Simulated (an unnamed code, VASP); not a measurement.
**Two plane-wave programs on Si2C3**

```xyz
5
Lattice="1.4447 0.8341 5.9999 -1.4447 0.8341 5.9999 0.0000 -1.6682 5.9999" Properties=species:S:1:pos:R:3 pbc="T T T"
Si    0.0000    0.0000    4.8002
Si    0.0000    0.0000   13.1996
C     0.0000    0.0000    0.0000
C     0.0000    0.0000    9.6749
C     0.0000    0.0000    8.3248
```

Alike in both runs: functional PBE; k mesh 18 × 18 × 18; occupations gaussian, width 0.1 eV; no spin polarisation.

The unnamed code relaxed the structure, and its values are those at the end. VASP's run is a single point on that final structure, the one shown.

```csv
,VASP,unnamed code
version,VASP 6.6.1,unnamed code
potentials or method,"VASP PAW PBE potentials, release 64 (Si, C)","scalar-relativistic, plane waves, PAW"
plane-wave cutoff (eV),520,420
valence electrons in the cell,20,20
```

```csv
,VASP,unnamed code,unnamed code less VASP
gap on the k mesh at the Fermi level (eV),none,none,-
pressure (GPa),0.2,0.0,-0.16
rms of the force components (eV/Å),0.021,0.000,-0.0208
```

A gap of «none» marks a metal or a gap that the smearing closes.

How long it took:

|  | unnamed code | VASP |
| --- | --- | --- |
| wall time | 182 s | not given |
| run on | 1 thread | 1 core |
| processor | Intel Xeon at 2.7 GHz | Intel Xeon 6975P-C (Granite Rapids) |
| launch command | `dft run input.yaml --threads 1 --pin off --max-ram 2560MiB --backend cpu --events-out ev --progress --plain --runs-dir out` | `mpirun -np 1 vasp_std > vasp.out` |

Each run was timed once on a host shared with other jobs, which can slow it. The unnamed code's time covers its whole relaxation, of 7 steps. The unnamed code was a development build.
